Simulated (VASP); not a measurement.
# Si4Ni2Ge8H (an interface model) in VASP: notebook

Runs on Si4Ni2Ge8H (an interface model). Level: PBEsol. Tasks: single point.

Everything below comes from runs of VASP 6.6.1. Logs are shortened: lines on timing, memory, paths and dates and some standing lists are left out, and cuts for length are marked.

**1. The cell of the first run**

The cell holds layers of an interface, 15 atoms: a = 4.013 Å, b = 4.013 Å, c = 30.844 Å, α = 90.00°, β = 90.00°, γ = 120.00°.

**2. Single point, PBEsol**

Contents of INCAR:

```
SYSTEM = Si4Ni2Ge8H
ALGO     = Normal         ! electronic algorithm
DIPOL    = 0.5 0.5 0.530
EDIFF    = 1E-6           ! SCF threshold, eV
ENCUT    = 520            ! plane-wave cutoff, eV
GGA      = PS             ! functional
GGA_COMPAT= .False.      
IDIPOL   = 3            
ISIF     = 2              ! what is computed and relaxed
ISMEAR   = 1              ! smearing method
LASPH    = .True.         ! aspherical terms in the spheres
LCHARG   = .True.         ! write CHGCAR
LDIPOL   = .True.       
LELF     = .True.         ! ELF
LREAL    = .False.        ! projectors in reciprocal space
LVACPOTAV= .True.       
LVHAR    = .True.       
LWAVE    = .False.        ! write WAVECAR
NBANDS   = 88             ! bands
NELM     = 120            ! most SCF steps
NELMDL   = -8           
PREC     = Accurate       ! precision mode
SIGMA    = 0.1            ! smearing width, eV
```

Contents of KPOINTS:

```
k-points
0
Gamma
  8 8 1
  0 0 0
```

Contents of POSCAR:

```
Si4Ni2Ge8H
1.0
    4.0133718372      0.0000000288      0.0000000000
   -2.0066859436      3.4756819514      0.0000000000
    0.0000000000      0.0000000000     30.8443397440
Ge Si Ni H
8 4 2 1
Direct
    0.0000000000      0.0000000000      0.2463129259
    0.6666666667      0.3333333333      0.2715405899
    0.6666666667      0.3333333333      0.3508290027
    0.3333333333      0.6666666667      0.3772637004
    0.3333333333      0.6666666667      0.4568713972
    1.0000000000      0.0000000000      0.4834084352
    0.0000000000      0.0000000000      0.5631657449
    0.6666666667      0.3333333333      0.5897061708
    0.6666666667      0.3333333333      0.6672813233
    0.0000000000      1.0000000000      0.7055646833
    0.3333333333      0.6666666667      0.7635308999
    0.6666666667      0.3333333333      0.8022065251
    0.3333333333      0.6666666667      0.6890615826
    0.0000000000      1.0000000000      0.7801835136
    0.0000000000      0.0000000000      0.1959503725
```

Potentials or basis: VASP PAW PBE potentials, release 64 (Ge_d, Si, Ni, H).

Command:

```bash
$ cat potpaw_PBE.64/Ge_d/POTCAR potpaw_PBE.64/Si/POTCAR potpaw_PBE.64/Ni/POTCAR potpaw_PBE.64/H/POTCAR > POTCAR
$ mpirun -np 1 vasp_std > vasp.out
```

OUTCAR:

```text
SYSTEM = Si4Ni2Ge8H
   EDIFF = 1E-6
   ENCUT = 520
   GGA = PS
   ISIF = 2
   ISMEAR = 1
   LASPH = .True.
   LREAL = .False.
   NELM = 120
   NELMDL = -8
   PREC = Accurate

 ion  position               nearest neighbor table
   1  0.000  0.000  0.246-  15 1.55   2 2.44   2 2.44   2 2.44
   2  0.667  0.333  0.272-   1 2.44   1 2.44   1 2.44   3 2.45
   3  0.667  0.333  0.351-   2 2.45   4 2.46   4 2.46   4 2.46
   4  0.333  0.667  0.377-   5 2.46   3 2.46   3 2.46   3 2.46
   5  0.333  0.667  0.457-   4 2.46   6 2.46   6 2.46   6 2.46
   6  0.000  0.000  0.483-   5 2.46   5 2.46   5 2.46   7 2.46
   7  0.000  0.000  0.563-   8 2.46   8 2.46   8 2.46   6 2.46
   8  0.667  0.333  0.590-   9 2.39   7 2.46   7 2.46   7 2.46
   9  0.667  0.333  0.667-   8 2.39  13 2.41  13 2.41  13 2.41  10 2.60  10 2.60  10 2.60
  10  0.000  0.000  0.706-  14 2.30  13 2.37  13 2.37  13 2.37   9 2.60   9 2.60   9 2.60  11 2.93
                            11 2.93  11 2.93
  11  0.333  0.667  0.764-  13 2.30  14 2.37  14 2.37  14 2.37  12 2.61  12 2.61  12 2.61  10 2.93
                            10 2.93  10 2.93
  12  0.667  0.333  0.802-  14 2.41  14 2.41  14 2.41  11 2.61  11 2.61  11 2.61
  13  0.333  0.667  0.689-  11 2.30  10 2.37  10 2.37  10 2.37   9 2.41   9 2.41   9 2.41
  14  0.000  0.000  0.780-  10 2.30  11 2.37  11 2.37  11 2.37  12 2.41  12 2.41  12 2.41
  15  0.000  0.000  0.196-   1 1.55

  LATTYP: Found a hexagonal cell.
 ALAT       =     4.0133718372
 C/A-ratio  =     7.6853929801

  Lattice vectors:

 A1 = (   4.0133718372,   0.0000000288,   0.0000000000)
 A2 = (  -2.0066859436,   3.4756819514,   0.0000000000)
 A3 = (   0.0000000000,   0.0000000000,  30.8443397440)

Analysis of symmetry for initial positions (statically):
=====================================================================
 Subroutine PRICEL returns:
 Original cell was already a primitive cell.

 Routine SETGRP: Setting up the symmetry group for a
 hexagonal supercell.

 Subroutine GETGRP returns: Found  6 space group operations
 (whereof  6 operations were pure point group operations)
 out of a pool of 24 trial point group operations.

The static configuration has the point symmetry C_3v.

Analysis of symmetry for dynamics (positions and initial velocities):
=====================================================================
 Subroutine PRICEL returns:
 Original cell was already a primitive cell.

 Routine SETGRP: Setting up the symmetry group for a
 hexagonal supercell.

 Subroutine GETGRP returns: Found  6 space group operations
 (whereof  6 operations were pure point group operations)
 out of a pool of 24 trial point group operations.

The dynamic configuration has the point symmetry C_3v.

 Subroutine INISYM returns: Found  6 space group operations
 (whereof  6 operations are pure point group operations),
 and found     1 'primitive' translations

----------------------------------------------------------------------------------------

                                     Primitive cell

  volume of cell :     430.2540

  direct lattice vectors                    reciprocal lattice vectors
     4.013371837  0.000000029  0.000000000     0.249167044  0.143856662  0.000000000
    -2.006685944  3.475681951  0.000000000    -0.000000002  0.287713321  0.000000000
     0.000000000  0.000000000 30.844339744     0.000000000  0.000000000  0.032420859

  length of vectors
     4.013371837  4.013371837 30.844339744     0.287713321  0.287713321  0.032420859

  position of ions in fractional coordinates (direct lattice)
     0.000000000  0.000000000  0.246312926
     0.666666667  0.333333333  0.271540590
     0.666666667  0.333333333  0.350829003
     0.333333333  0.666666667  0.377263700
     0.333333333  0.666666667  0.456871397
     0.000000000  0.000000000  0.483408435
     0.000000000  0.000000000  0.563165745
     0.666666667  0.333333333  0.589706171
     0.666666667  0.333333333  0.667281323
     0.000000000  0.000000000  0.705564683
     0.333333333  0.666666667  0.763530900
     0.666666667  0.333333333  0.802206525
     0.333333333  0.666666667  0.689061583
     0.000000000  0.000000000  0.780183514
     0.000000000  0.000000000  0.195950373

  ion indices of the primitive-cell ions
   primitive index   ion index
                 1           1
                 2           2
                 3           3
                 4           4
                 5           5
                 6           6
                 7           7
                 8           8
                 9           9
                10          10
                11          11
                12          12
                13          13
                14          14
                15          15

----------------------------------------------------------------------------------------

 KPOINTS: k-points

Automatic generation of k-mesh.
 Grid dimensions read from file:
 generate k-points for:    8    8    1

 Generating k-lattice:

  Cartesian coordinates                     Fractional coordinates (reciprocal lattice)
     0.031145880  0.017982083  0.000000000     0.125000000  0.000000000  0.000000000
    -0.000000000  0.035964165  0.000000000     0.000000000  0.125000000  0.000000000
     0.000000000  0.000000000  0.032420859     0.000000000  0.000000000  1.000000000

  Length of vectors
     0.035964165  0.035964165  0.032420859

  Shift w.r.t. Gamma in fractional coordinates (k-lattice)
     0.000000000  0.000000000  0.000000000

 Subroutine IBZKPT returns following result:
 ===========================================

 Found     10 irreducible k-points:

 Following reciprocal coordinates:
            Coordinates               Weight
  0.000000  0.000000  0.000000      1.000000
  0.125000  0.000000  0.000000      6.000000
  0.250000  0.000000  0.000000      6.000000
  0.375000 -0.000000  0.000000      6.000000
  0.500000  0.000000  0.000000      3.000000
  0.125000  0.125000  0.000000      6.000000
  0.250000  0.125000  0.000000     12.000000
  0.375000  0.125000  0.000000     12.000000
  0.250000  0.250000  0.000000      6.000000
  0.375000  0.250000  0.000000      6.000000
   k-points           NKPTS =     10   k-points in BZ     NKDIM =     10   number of bands    NBANDS=     88
   number of dos      NEDOS =    301   number of ions     NIONS =     15
   total plane-waves  NPLWV = 216000
   dimension x,y,z NGX =    30 NGY =   30 NGZ =  240
   dimension x,y,z NGXF=    60 NGYF=   60 NGZF=  480
   ions per type =               8   4   2   1
   NGX,Y,Z   is equivalent  to a cutoff of  12.43, 12.43, 12.94 a.u.
   NGXF,Y,Z  is equivalent  to a cutoff of  24.85, 24.85, 25.87 a.u.
 SYSTEM =  Si4Ni2Ge8H
   PREC   = accura    normal or accurate (medium, high low for compatibility)
   ISTART =      0    job   : 0-new  1-cont  2-samecut
   ICHARG =      2    charge: 1-file 2-atom 10-const
   ISPIN  =      1    spin polarized calculation?
   LNONCOLLINEAR =      F non collinear calculations
   LSORBIT =      F    spin-orbit coupling
   LASPH  =      T    aspherical Exc in radial PAW
   ENCUT  =  520.0 eV  38.22 Ry    6.18 a.u.   7.46  7.46 57.35*2*pi/ulx,y,z
   NELM   =    120;   NELMIN=  2; NELMDL= -8     # of ELM steps
   EDIFF  = 0.1E-05   stopping-criterion for ELM
   LREAL  =      F    real-space projection
   EDIFFG = 0.1E-04   stopping-criterion for IOM
   NSW    =      0    number of steps for IOM
   IBRION =     -1    ionic relax: 0-MD 1-quasi-New 2-CG
   NFREE  =      0    steps in history (QN), initial steepest desc. (CG)
   ISIF   =      2    stress and relaxation
   ISYM   =      2    0-nonsym 1-usesym 2-fastsym
   POTIM  = 0.5000    time-step for ionic-motion
   TEBEG  =    0.0;   TEEND  =   0.0 temperature during run
   PSTRESS=    0.0 pullay stress
   NELECT =     149.0000    total number of electrons
   NUPDOWN=      -1.0000    fix difference up-down
   EMIN   =  10.00;   EMAX   =-10.00  energy-range for DOS
   EFERMI =   0.00;   METHOD = LEGACY
   ISMEAR =     1;   SIGMA  =   0.10  broadening in eV -4-tet -1-fermi 0-gaus
   EFERMI_NEDOS =   21; number of points for ismear=-14 and -15
   IALGO  =     38    algorithm
   IMIX   =      4    mixing-type and parameters
     AMIX     =   0.40;   BMIX     =  1.00
     AMIX_MAG =   1.60;   BMIX_MAG =  1.00
  volume/ion in A,a.u.               =      28.68       193.57
  Fermi-wavevector in a.u.,A,eV,Ry     =   1.149640  2.172505 17.982448  1.321673
  Thomas-Fermi vector in A             =   2.286309
   LORBIT       =      0    0 simple, 1 ext, 2 COOP (PROOUT), +10 PAW based schemes
   GGA     = PS    functional components
   LHFCALC =     F    Hartree Fock is set to
   AEXX    =    0.0000 exact exchange contribution
   IVDW    =     0    specifies the selected vdW correction
   LEPSILON=     F    determine dielectric tensor
   LRPA    =     F    only Hartree local field effects (RPA)
 non-spin polarized calculation
 Methfessel and Paxton  Order N= 1 SIGMA  =   0.10
  energy-cutoff  :      520.00
  volume of cell :      430.25
 maximum number of plane-waves:     11653
 NGX is ok and might be reduce to    30
   NGX = 15   NGY = 15   NGZ =115

 dipolmoment           0.000000      0.000000     -0.274877 electrons x Angstroem

 number of electron     149.0000066 magnetization

 dipolmoment           0.000000      0.000000      0.036230 electrons x Angstroem

 Free energy of the ion-electron system (eV)
  ---------------------------------------------------
  ext. energy  EPLUGINS =         0.00000000
  ---------------------------------------------------
  free energy    TOTEN  =       -78.55342764 eV

  energy without entropy =      -78.55116109  energy(sigma->0) =      -78.55267212

 E-fermi :   2.1498     XC(G=0):  -7.1293

 val. band max:        2.1167203049   @ k =   0.2500   0.0000   0.0000
 cond. band min:       2.1812030889   @ k =   0.0000   0.0000   0.0000
 fundamental gap:      0.0644827839
 Fermi energy:         2.1497550211

 k-point     1 :       0.0000    0.0000    0.0000
  band No.  band energies     occupation
      1     -22.5809      2.00000
      2     -22.5809      2.00000
      3     -22.5695      2.00000
      4     -22.5695      2.00000
      5     -22.5575      2.00000
      6     -22.5572      2.00000
[... 78 lines left out ...]
     85       4.1782      0.00000
     86       4.8861      0.00000

 k-point     2 :       0.1250    0.0000    0.0000
  band No.  band energies     occupation
      1     -22.5906      2.00000
      2     -22.5849      2.00000
      3     -22.5749      2.00000
      4     -22.5728      2.00000
      5     -22.5632      2.00000
      6     -22.5622      2.00000
[... 707 lines left out ...]
      2     -22.6050      2.00000
      3     -22.6029      2.00000
      4     -22.5974      2.00000
      5     -22.5937      2.00000
      6     -22.5746      2.00000
[... 78 lines left out ...]
     85       6.2568      0.00000
     86       6.3367      0.00000
 [bands above 86 left out]

------------------------ aborting loop because EDIFF is reached ----------------------------------------

  FORCE on cell =-STRESS in cart. coord.  units (eV):
  Direction    XX          YY          ZZ          XY          YZ          ZX
  --------------------------------------------------------------------------------------
  -------------------------------------------------------------------------------------
  Total       -8.1886709     -8.1886709      0.0569852      0.0000000      0.0000000      0.0000000
  in kB      -30.4929256    -30.4929256      0.2122010      0.0000000      0.0000000      0.0000000
  external PRESSURE =     -20.2578834 kB  Pullay stress =       0.0000000 kB

 VOLUME and BASIS-vectors are now :
 -----------------------------------------------------------------------------
  energy-cutoff  :      520.00
  volume of cell :      430.25
      direct lattice vectors                 reciprocal lattice vectors
     4.013371837  0.000000029  0.000000000     0.249167044  0.143856662  0.000000000
    -2.006685944  3.475681951  0.000000000    -0.000000002  0.287713321  0.000000000
     0.000000000  0.000000000 30.844339744     0.000000000  0.000000000  0.032420859

 POSITION                                       TOTAL-FORCE (eV/Angst)
 -----------------------------------------------------------------------------------
      0.00000      0.00000      7.59736        -0.000000      0.000000     -0.025224
      2.00669      1.15856      8.37549        -0.000000      0.000000      0.002593
      2.00669      1.15856     10.82109        -0.000000      0.000000      0.001856
     -0.00000      2.31712     11.63645        -0.000000      0.000000      0.002860
     -0.00000      2.31712     14.09190         0.000000     -0.000000      0.001098
      0.00000      0.00000     14.91041         0.000000      0.000000     -0.002395
      0.00000      0.00000     17.37048        -0.000000     -0.000000      0.002730
      2.00669      1.15856     18.18910         0.000000      0.000000     -0.001647
      2.00669      1.15856     20.58185         0.000000      0.000000      0.002579
      0.00000      0.00000     21.76268         0.000000      0.000000     -0.018980
     -0.00000      2.31712     23.55061         0.000000     -0.000000      0.029054
      2.00669      1.15856     24.74353         0.000000      0.000000      0.001688
     -0.00000      2.31712     21.25365        -0.000000      0.000000     -0.010379
      0.00000      0.00000     24.06425        -0.000000      0.000000     -0.001619
      0.00000      0.00000      6.04396        -0.000000      0.000000      0.015786
 -----------------------------------------------------------------------------------
    total drift:                               -0.000002     -0.000002     -0.005378

  FREE ENERGIE OF THE ION-ELECTRON SYSTEM (eV)
  ---------------------------------------------------
  free  energy   TOTEN  =       -78.5534276389 eV

  energy  without entropy=      -78.5511610924  energy(sigma->0) =      -78.55267212

 vacuum level on the upper side and lower side of the slab         6.836         6.367
```

It took 19 min on 1 thread of Oxide Virtual Turin-like, shared host; peak memory 0.67 GiB.

Results:

```yaml
Free_energy: -78.5534 eV
Largest_force: 0.029 eV/Å
Band_gap_on_the_k_mesh: zero (an odd number of electrons rules out a gap without spin polarisation)
```

Forces on the atoms (eV/Å):
```
Ge   0.000  0.000 -0.025
Ge   0.000  0.000  0.003
Ge   0.000  0.000  0.002
Ge   0.000  0.000  0.003
Ge   0.000  0.000  0.001
Ge   0.000  0.000 -0.002
Ge   0.000  0.000  0.003
Ge   0.000  0.000 -0.002
Si   0.000  0.000  0.003
Si   0.000  0.000 -0.019
Si   0.000  0.000  0.029
Si   0.000  0.000  0.002
Ni   0.000  0.000 -0.010
Ni   0.000  0.000 -0.002
H    0.000  0.000  0.016
```

Levels at points of the mesh, in eV from the Fermi level:
| k point | band 71 | band 72 | band 73 | band 74 | band 75 | band 76 | band 77 | band 78 | band 79 | band 80 |
| --- | --- | --- | --- | --- | --- | --- | --- | --- | --- | --- |
| (0.00, 0.00, 0.00) | -0.11 | -0.11 | 0.03 | 0.19 | 0.37 | 0.61 | 0.72 | 0.93 | 0.95 | 0.95 |
| (0.50, 0.00, 0.00) | -2.04 | -1.90 | -1.52 | -1.36 | -0.70 | 0.30 | 0.73 | 0.81 | 1.13 | 1.25 |

Caveat: the PAW data sets were made with another functional, which shifts forces and pressure a little; an odd number of electrons without spin polarisation forces a metal; a magnetic or distorted state may lie lower. Spin polarisation is off, so any magnetic state and its effect on volume and gap are missing.

(Part 1 of 2 ends here.)

The gap in the log of VASP goes by the Fermi energy; the results here count the filled bands.